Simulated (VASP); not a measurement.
Wanted: the native input for a VASP 6.6.1 run.

```
Task                   : single point
Functional             : PBE
Potentials or basis    : VASP PAW PBE potentials, release 64 (Ba_sv, O)
Cutoff                 : 600 eV
k mesh                 : 8 × 8 × 8
Occupations            : gaussian, width 0.015 eV
Spin                   : no spin polarisation
Dipole correction      : no
Further INCAR settings : ALGO = Normal; EDIFF = 1e-06; NBANDS = 15
```

The structure of BaO lies in POSCAR:

```
BaO
1.0
    0.0000000000      2.7500000000      2.7500000000
    2.7500000000      0.0000000000      2.7500000000
    2.7500000000      2.7500000000      0.0000000000
Ba O
1 1
Direct
    0.0000000000      0.0000000000      0.0000000000
    0.5000000000      0.5000000000      0.5000000000
```

These files were run (other wordings do the same):

INCAR

```
PREC = Accurate
ENCUT = 600
EDIFF = 1E-6
ISMEAR = 0
SIGMA = 0.015
LREAL = False
LASPH = True
NELM = 120
ALGO = Normal
ISIF = 2
LWAVE = False
LCHARG = True
GGA = PE
LELF = True
LVHAR = True
NBANDS = 15
GGA_COMPAT = False
```

KPOINTS

```
Automatic mesh
0
Gamma
  8 8 8
```

Potentials or basis: VASP PAW PBE potentials, release 64 (Ba_sv, O).

The run is started by

```sh
$ cat potpaw_PBE.64/Ba_sv/POTCAR potpaw_PBE.64/O/POTCAR > POTCAR
$ mpirun -np 1 vasp_std > vasp.out
```

It gave:

| Item | Value |
| --- | --- |
| Pressure | 4.8 GPa |
| Band gap on the k mesh | 1.90 eV, direct |

Caveat: spin-orbit coupling is left out, which moves the levels of the heavy elements.

It took 18 s on 1 thread of Intel(R) Xeon(R) Platinum 8488C (Sapphire Rapids), on a shared host, peak memory 0.18 GiB.
